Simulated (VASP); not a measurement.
# Zn36H2SO36 in VASP: single point with PBE+D3(BJ)

Aim: the single point of Zn36H2SO36 with PBE+D3(BJ).

Program: VASP 6.6.1. These are calculated values, not measurements. Logs are shortened: lines on timing, memory, paths and dates and some standing lists are left out, and cuts for length are marked.

### 1 The cell of the first run

The cell holds a slab with vacuum, 75 atoms: a = 9.750 Å, b = 10.414 Å, c = 22.067 Å, α = 90.00°, β = 90.00°, γ = 90.00°.

### 2 Single point, PBE+D3(BJ)

INCAR reads:

```
PREC     = Accurate       # precision mode
ENCUT    = 520            # plane-wave cutoff, eV
EDIFF    = 1E-6           # SCF threshold, eV
ISMEAR   = 0              # smearing method
SIGMA    = 0.03           # smearing width, eV
LREAL    = Auto         
LASPH    = T              # aspherical terms in the spheres
NELM     = 120            # most SCF steps
ALGO     = Normal         # electronic algorithm
ISIF     = 2              # what is computed and relaxed
LWAVE    = F              # write WAVECAR
LCHARG   = F              # write CHGCAR
GGA      = PE             # functional
IVDW     = 12             # dispersion correction
NBANDS   = 371            # bands
GGA_COMPAT= F            
NELMDL   = -8
```

KPOINTS reads:

```
regular mesh
0
Gamma
  1 1 1
```

POSCAR reads:

```
Zn36H2SO36
1.0
    9.7500000000      0.0000000000      0.0000000000
    0.0000000000     10.4140000000      0.0000000000
    0.0000000000      0.0000000000     22.0673593120
Zn O S H
36 36 1 2
Direct
    0.1666666700      0.0000000000      0.1132895000
    0.0000000000      0.2500000000      0.1558045100
   -0.0010093868      0.0020362285      0.2425486913
    0.1658353219      0.2522853121      0.2821917484
    0.1674458877     -0.0035796893      0.3735113078
   -0.0005166039      0.2707922949      0.3994060444
    0.1666666700      0.5000000000      0.1132895000
    0.0000000000      0.7500000000      0.1558045100
   -0.0004072911      0.5041235034      0.2424537811
    0.1701830388      0.7553570541      0.2846777192
    0.1584199458      0.5106643768      0.3700706296
    0.0018162260      0.7713883441      0.3984733048
    0.5000000000      0.0000000000      0.1132895000
    0.3333333300      0.2500000000      0.1558045100
    0.3334429553      0.0025511376      0.2423879763
    0.5009943245      0.2522342402      0.2821752395
    0.4992613482     -0.0037898488      0.3736057858
    0.3335118758      0.2547614758      0.3989841741
    0.5000000000      0.5000000000      0.1132895000
    0.3333333300      0.7500000000      0.1558045100
    0.3333658757      0.5038994814      0.2418877695
    0.4964756609      0.7551888305      0.2850183754
    0.5088200718      0.5104765695      0.3699168613
    0.3328421399      0.7624270177      0.4239047074
    0.8333333300      0.0000000000      0.1132895000
    0.6666666700      0.2500000000      0.1558045100
    0.6676849602      0.0019240648      0.2425891200
    0.8334311046      0.2550598214      0.2825879694
    0.8334180045      0.0022251748      0.3743127649
    0.6674465329      0.2704647763      0.3993117750
    0.8333333300      0.5000000000      0.1132895000
    0.6666666700      0.7500000000      0.1558045100
    0.6673695444      0.5041149422      0.2424480582
    0.8332668071      0.7526420542      0.2825817600
    0.8336781150      0.5034433264      0.3759602485
    0.6648581340      0.7711631658      0.3988537491
    0.1666666700      0.1885000000      0.1132895000
    0.0000000000      0.4385000000      0.1558045100
   -0.0007379511      0.1922781543      0.2429181556
    0.1674898042      0.4427796513      0.2848687557
    0.1647396584      0.1910211835      0.3704812679
    0.0025040689      0.4468031688      0.4142840827
    0.1666666700      0.6885000000      0.1132895000
    0.0000000000      0.9385000000      0.1558045100
    0.0019333729      0.6930293778      0.2434931889
    0.1663018220      0.9452845244      0.2837450636
    0.1707793626      0.6967749079      0.3710555751
   -0.0003533427      0.9476467826      0.4133910091
    0.5000000000      0.1885000000      0.1132895000
    0.3333333300      0.4385000000      0.1558045100
    0.3334089038      0.1928306447      0.2431765323
    0.4993271440      0.4427396649      0.2847644847
    0.5021144182      0.1908029619      0.3704418896
    0.3335819056      0.4393913877      0.4105212143
    0.5000000000      0.6885000000      0.1132895000
    0.3333333300      0.9385000000      0.1558045100
    0.3334904104      0.6921321578      0.2425812423
    0.5004112558      0.9451065067      0.2838132733
    0.4956449153      0.6966325535      0.3715558056
    0.3332495098      0.9437373571      0.4111724871
    0.8333333300      0.1885000000      0.1132895000
    0.6666666700      0.4385000000      0.1558045100
    0.6676014543      0.1921983135      0.2429295130
    0.8335031673      0.4449670490      0.2856625131
    0.8336365309      0.1932170614      0.3704048812
    0.6647836842      0.4464867022      0.4138905402
    0.8333333300      0.6885000000      0.1132895000
    0.6666666700      0.9385000000      0.1558045100
    0.6645563515      0.6930382445      0.2435765292
    0.8333961869      0.9430104293      0.2848954224
    0.8332876609      0.6929204747      0.3710287356
    0.6672225605      0.9476358346      0.4133241523
    0.3359421852      0.6397387316      0.5097602061
    0.3337204025      0.4850090393      0.4512791626
    0.1980052671      0.6388091801      0.5165540458
```

Potentials or basis: VASP PAW PBE potentials, release 64 (Zn, O, S, H).

Run with:

```console
$ cat potpaw_PBE.64/Zn/POTCAR potpaw_PBE.64/O/POTCAR potpaw_PBE.64/S/POTCAR potpaw_PBE.64/H/POTCAR > POTCAR
$ mpirun -np 1 vasp_gam > vasp.out
```

OUTCAR:

```text
PREC = Accurate
   ENCUT = 520
   EDIFF = 1E-6
   ISMEAR = 0
   LREAL = Auto
   LASPH = T
   NELM = 120
   ISIF = 2
   GGA = PE
   IVDW = 12
   NELMDL = -8
 IVDW          = 12

 ion  position               nearest neighbor table
   1  0.167  0.000  0.113-  37 1.96  56 1.98  44 1.98
   2  0.000  0.250  0.156-  38 1.96  37 1.98  61 1.98  39 2.01
   3  0.999  0.002  0.243-  46 1.96  70 1.96  39 1.98  44 2.03
   4  0.166  0.252  0.282-  39 1.94  51 1.95  40 1.98  41 2.05
   5  0.167  0.996  0.374-  60 1.90  48 1.93  41 2.03  46 2.05  12 2.90
   6  0.999  0.271  0.399-  42 1.86  65 1.92  41 1.92  35 2.96  11 3.01
   7  0.167  0.500  0.113-  43 1.96  50 1.98  38 1.98
   8  0.000  0.750  0.156-  44 1.96  43 1.98  67 1.98  45 2.02
   9  1.000  0.504  0.242-  45 1.97  64 1.98  40 1.99  38 2.03
  10  0.170  0.755  0.285-  57 1.96  46 1.98  45 1.98  47 2.00  12 3.00
  11  0.158  0.511  0.370-  42 1.92  47 1.94  40 2.01  54 2.07   6 3.01
  12  0.002  0.771  0.398-  48 1.86  47 1.92  71 1.93   5 2.90  29 2.96  10 3.00  34 3.05
  13  0.500  0.000  0.113-  49 1.96  56 1.98  68 1.98
  14  0.333  0.250  0.156-  50 1.96  37 1.98  49 1.98  51 2.02
  15  0.333  0.003  0.242-  58 1.96  46 1.96  51 1.98  56 2.02
  16  0.501  0.252  0.282-  63 1.94  51 1.95  52 1.98  53 2.05
  17  0.499  0.996  0.374-  60 1.90  72 1.93  53 2.03  58 2.05  36 2.90
  18  0.334  0.255  0.399-  53 1.88  41 1.88  54 1.94
  19  0.500  0.500  0.113-  55 1.96  50 1.98  62 1.98
  20  0.333  0.750  0.156-  56 1.96  43 1.98  55 1.98  57 2.01
  21  0.333  0.504  0.242-  57 1.96  52 1.98  40 1.98  50 2.02
  22  0.496  0.755  0.285-  57 1.96  58 1.98  69 1.99  59 2.00  36 3.01
  23  0.509  0.510  0.370-  66 1.92  59 1.94  52 2.01  54 2.07  30 3.01
  24  0.333  0.762  0.424-  60 1.91  59 2.08  47 2.08  73 2.29
  25  0.833  0.000  0.113-  61 1.96  68 1.98  44 1.98
  26  0.667  0.250  0.156-  62 1.96  61 1.98  49 1.98  63 2.01
  27  0.668  0.002  0.243-  58 1.96  70 1.96  63 1.98  68 2.03
  28  0.833  0.255  0.283-  39 1.95  63 1.95  64 1.98  65 2.04  30 3.05
  29  0.833  0.002  0.374-  72 1.92  48 1.92  65 1.99  70 2.07  12 2.96  36 2.96
[... 28 lines left out ...]
  58  0.500  0.945  0.284-  27 1.96  15 1.96  22 1.98  17 2.05
  59  0.496  0.697  0.372-  36 1.92  23 1.94  22 2.00  24 2.08
  60  0.333  0.944  0.411-   5 1.90  17 1.90  24 1.91
  61  0.833  0.188  0.113-  25 1.96  26 1.98   2 1.98
  62  0.667  0.438  0.156-  26 1.96  31 1.98  19 1.98  33 2.03
  63  0.668  0.192  0.243-  16 1.94  28 1.95  27 1.98  26 2.01
  64  0.834  0.445  0.286-   9 1.98  33 1.98  28 1.98  35 2.08
  65  0.834  0.193  0.370-   6 1.92  30 1.92  29 1.99  28 2.04
  66  0.665  0.446  0.414-  30 1.86  23 1.92  35 1.94
  67  0.833  0.688  0.113-  31 1.96  32 1.98   8 1.98
  68  0.667  0.938  0.156-  32 1.96  25 1.98  13 1.98  27 2.03
  69  0.665  0.693  0.244-  34 1.96  33 1.97  22 1.99  32 2.03
  70  0.833  0.943  0.285-   3 1.96  27 1.96  34 1.98  29 2.07
  71  0.833  0.693  0.371-  12 1.93  36 1.93  35 1.98  34 2.05
  72  0.667  0.948  0.413-  36 1.87  29 1.92  17 1.93
  73  0.336  0.640  0.510-  75 1.35  24 2.29
  74  0.334  0.485  0.451-  54 1.02
  75  0.198  0.639  0.517-  73 1.35

  LATTYP: Found a simple orthorhombic cell.
 ALAT       =     9.7500000000
 B/A-ratio  =     1.0681025641
 C/A-ratio  =     2.2633189038

  Lattice vectors:

 A1 = (   9.7500000000,   0.0000000000,   0.0000000000)
 A2 = (   0.0000000000,  10.4140000000,   0.0000000000)
 A3 = (   0.0000000000,   0.0000000000,  22.0673593120)

Analysis of symmetry for initial positions (statically):
=====================================================================
 Subroutine PRICEL returns:
 Original cell was already a primitive cell.

 Routine SETGRP: Setting up the symmetry group for a
[... 215 lines left out ...]

 Subroutine IBZKPT returns following result:
 ===========================================

 Found      1 irreducible k-points:

 Following reciprocal coordinates:
            Coordinates               Weight
  0.000000  0.000000  0.000000      1.000000
   k-points           NKPTS =      1   k-points in BZ     NKDIM =      1   number of bands    NBANDS=    371
   number of dos      NEDOS =    301   number of ions     NIONS =     75
   total plane-waves  NPLWV = ******
   dimension x,y,z NGX =    80 NGY =   80 NGZ =  168
   dimension x,y,z NGXF=   160 NGYF=  160 NGZF=  336
   ions per type =              36  36   1   2
   NGX,Y,Z   is equivalent  to a cutoff of  13.64, 12.77, 12.66 a.u.
   NGXF,Y,Z  is equivalent  to a cutoff of  27.28, 25.54, 25.31 a.u.
 SYSTEM =  unknown system
   PREC   = accura    normal or accurate (medium, high low for compatibility)
   ISTART =      0    job   : 0-new  1-cont  2-samecut
   ICHARG =      2    charge: 1-file 2-atom 10-const
   ISPIN  =      1    spin polarized calculation?
   LNONCOLLINEAR =      F non collinear calculations
   LSORBIT =      F    spin-orbit coupling
   LASPH  =      T    aspherical Exc in radial PAW
   ENCUT  =  520.0 eV  38.22 Ry    6.18 a.u.  18.13 19.36 41.03*2*pi/ulx,y,z
   NELM   =    120;   NELMIN=  2; NELMDL= -8     # of ELM steps
   EDIFF  = 0.1E-05   stopping-criterion for ELM
   LREAL  =      T    real-space projection
   EDIFFG = 0.1E-04   stopping-criterion for IOM
   NSW    =      0    number of steps for IOM
   IBRION =     -1    ionic relax: 0-MD 1-quasi-New 2-CG
   NFREE  =      0    steps in history (QN), initial steepest desc. (CG)
   ISIF   =      2    stress and relaxation
   ISYM   =      2    0-nonsym 1-usesym 2-fastsym
   POTIM  = 0.5000    time-step for ionic-motion
   TEBEG  =    0.0;   TEEND  =   0.0 temperature during run
   PSTRESS=    0.0 pullay stress
   NELECT =     656.0000    total number of electrons
   NUPDOWN=      -1.0000    fix difference up-down
   EMIN   =  10.00;   EMAX   =-10.00  energy-range for DOS
   EFERMI =   0.00;   METHOD = LEGACY
   ISMEAR =     0;   SIGMA  =   0.03  broadening in eV -4-tet -1-fermi 0-gaus
   EFERMI_NEDOS =   21; number of points for ismear=-14 and -15
   IALGO  =     38    algorithm
   IMIX   =      4    mixing-type and parameters
     AMIX     =   0.40;   BMIX     =  1.00
     AMIX_MAG =   1.60;   BMIX_MAG =  1.00
  volume/ion in A,a.u.               =      29.88       201.61
  Fermi-wavevector in a.u.,A,eV,Ry     =   1.087056  2.054238 16.077879  1.181691
  Thomas-Fermi vector in A             =   2.223207
   LORBIT       =      0    0 simple, 1 ext, 2 COOP (PROOUT), +10 PAW based schemes
   GGA     = PE    functional components
   LHFCALC =     F    Hartree Fock is set to
   AEXX    =    0.0000 exact exchange contribution
   IVDW    =    12    specifies the selected vdW correction
   LEPSILON=     F    determine dielectric tensor
   LRPA    =     F    only Hartree local field effects (RPA)
 non-spin polarized calculation
 Gauss-broadening in eV      SIGMA  =   0.03
  energy-cutoff  :      520.00
  volume of cell :     2240.64
 maximum number of plane-waves:     30177
 NGX is ok and might be reduce to    80
   NGX = 37   NGY = 39   NGZ = 83

 number of electron     656.0000017 magnetization

 Free energy of the ion-electron system (eV)
  ---------------------------------------------------
  ext. energy  EPLUGINS =         0.00000000
  ---------------------------------------------------
  free energy    TOTEN  =      -319.84530001 eV

  energy without entropy =     -319.84530001  energy(sigma->0) =     -319.84530001

 E-fermi :  -2.5351     XC(G=0):  -4.9370

 val. band max:       -2.6957315325   @ k =   0.0000   0.0000   0.0000
 cond. band min:      -1.9792632609   @ k =   0.0000   0.0000   0.0000
 fundamental gap:      0.7164682716
 Fermi energy:        -2.5350658414

 k-point     1 :       0.0000    0.0000    0.0000
  band No.  band energies     occupation
      1     -22.2317      2.00000
      2     -21.0921      2.00000
      3     -20.8944      2.00000
      4     -20.8786      2.00000
      5     -20.8086      2.00000
      6     -20.7672      2.00000
[... 332 lines left out ...]
    339       0.9482      0.00000
    340       1.1426      0.00000
 [bands above 340 left out]

------------------------ aborting loop because EDIFF is reached ----------------------------------------

 Edisp (eV)  -12.58107

 E8    (eV) :    -4.8933

  FORCE on cell =-STRESS in cart. coord.  units (eV):
  Direction    XX          YY          ZZ          XY          YZ          ZX
  --------------------------------------------------------------------------------------
  -------------------------------------------------------------------------------------
  Total      17.24189     6.98520    -4.11468    -0.05065    -3.33345    -0.00627
  in kB      12.32886     4.99479    -2.94221    -0.03621    -2.38359    -0.00448
  external pressure =        4.79 kB  Pullay stress =        0.00 kB

 VOLUME and BASIS-vectors are now :
 -----------------------------------------------------------------------------
  energy-cutoff  :      520.00
  volume of cell :     2240.64
      direct lattice vectors                 reciprocal lattice vectors
     9.750000000  0.000000000  0.000000000     0.102564103  0.000000000  0.000000000
     0.000000000 10.414000000  0.000000000     0.000000000  0.096024582  0.000000000
     0.000000000  0.000000000 22.067359312     0.000000000  0.000000000  0.045315798

 POSITION                                       TOTAL-FORCE (eV/Angst)
 -----------------------------------------------------------------------------------
      1.62500      0.00000      2.50000         0.000268      1.104136      1.071007
      0.00000      2.60350      3.43819        -0.010355     -0.823166     -0.679850
      9.74016      0.02121      5.35241        -0.004657      0.000076     -0.025665
      1.61689      2.62730      6.22723         0.002024      0.003815      0.021843
      1.63260     10.37672      8.24241        -0.012630      0.020568     -0.030788
      9.74496      2.82003      8.81384        -0.000151     -0.039245      0.033809
[... 67 lines left out ...]
      3.25377      5.05088      9.95854         0.007093      0.038309      0.055202
      1.93055      6.65256     11.39898         0.070194      0.001124     -0.008590
 -----------------------------------------------------------------------------------
    total drift:                                0.005847      0.022096      0.028536

  FREE ENERGIE OF THE ION-ELECTRON SYSTEM (eV)
  ---------------------------------------------------
  free  energy   TOTEN  =      -332.4263660307 eV

  energy  without entropy=     -332.4263660307  energy(sigma->0) =     -332.42636603
```

It took 1.6 h on 1 thread of Intel Xeon 8259CL, shared host; peak memory 1.9 GiB.

What came out:

```
Free energy                : -332.4264 eV
Largest force              : 1.567 eV/Å
Band gap on the k mesh     : 0.72 eV
Dispersion energy per atom : -0.168 eV
```

Forces on the atoms (eV/Å):
```
Zn   0.000  1.104  1.071
Zn  -0.010 -0.823 -0.680
Zn  -0.005  0.000 -0.026
Zn   0.002  0.004  0.022
Zn  -0.013  0.021 -0.031
Zn   0.000 -0.039  0.034
Zn  -0.007  1.173  1.038
Zn   0.035 -0.805 -0.567
Zn   0.001 -0.013 -0.020
Zn  -0.005 -0.003  0.007
Zn   0.032 -0.023 -0.014
Zn  -0.004 -0.047  0.031
Zn   0.000  1.103  1.071
Zn  -0.001 -0.826 -0.677
Zn   0.001  0.000 -0.024
Zn   0.001  0.004  0.023
Zn   0.004  0.019 -0.030
Zn  -0.002  0.004  0.051
Zn   0.007  1.174  1.038
Zn   0.003 -0.787 -0.634
Zn   0.000 -0.011 -0.019
Zn   0.006 -0.005  0.007
Zn  -0.034 -0.018 -0.007
Zn  -0.002 -0.065  0.046
Zn   0.000  1.114  1.057
Zn   0.011 -0.824 -0.677
Zn   0.000  0.000 -0.025
Zn  -0.001 -0.003  0.019
Zn   0.001  0.014 -0.031
Zn   0.000 -0.044  0.033
Zn   0.001  1.150  1.046
Zn  -0.039 -0.807 -0.558
Zn  -0.005 -0.012 -0.019
Zn   0.001  0.000  0.017
Zn   0.003 -0.005 -0.025
Zn   0.003 -0.047  0.032
O    0.007 -0.488  0.119
O    0.003  0.197 -0.542
O   -0.004 -0.002 -0.014
O    0.003  0.000  0.012
O   -0.022 -0.050 -0.023
O    0.005  0.063  0.096
O   -0.011 -0.551  0.077
O   -0.019  0.196 -0.655
O    0.010  0.013 -0.010
O    0.005  0.009  0.028
O    0.050  0.014  0.012
O    0.002  0.072  0.086
O   -0.005 -0.489  0.119
O    0.000  0.164 -0.610
O   -0.002  0.000 -0.018
O    0.000  0.001  0.015
O    0.029 -0.050 -0.024
O   -0.002  0.015 -0.003
O    0.014 -0.553  0.075
O    0.001  0.210 -0.672
O   -0.004  0.008 -0.017
O    0.002  0.012  0.031
O   -0.052  0.010  0.006
O    0.002  0.038  0.060
O    0.000 -0.494  0.104
O   -0.001  0.197 -0.545
O    0.005 -0.004 -0.020
O   -0.001  0.013  0.033
O   -0.006 -0.036 -0.015
O    0.002  0.060  0.095
O   -0.003 -0.542  0.116
O    0.018  0.196 -0.655
O   -0.010  0.012 -0.012
O    0.000  0.006  0.033
O   -0.005 -0.020 -0.012
O    0.000  0.068  0.089
S   -0.074 -0.014  0.014
H    0.007  0.038  0.055
H    0.070  0.001 -0.009
```

Levels at points of the mesh, in eV from the valence-band top:
```csv
k point,band 324,band 325,band 326,band 327,band 328,band 329,band 330,band 331,band 332,band 333
"(0.00, 0.00, 0.00)",-0.34,-0.32,-0.22,-0.19,0.00,0.72,1.81,2.28,2.72,2.72
```

Caveat: the k points lie up to 0.64 Å⁻¹ apart.
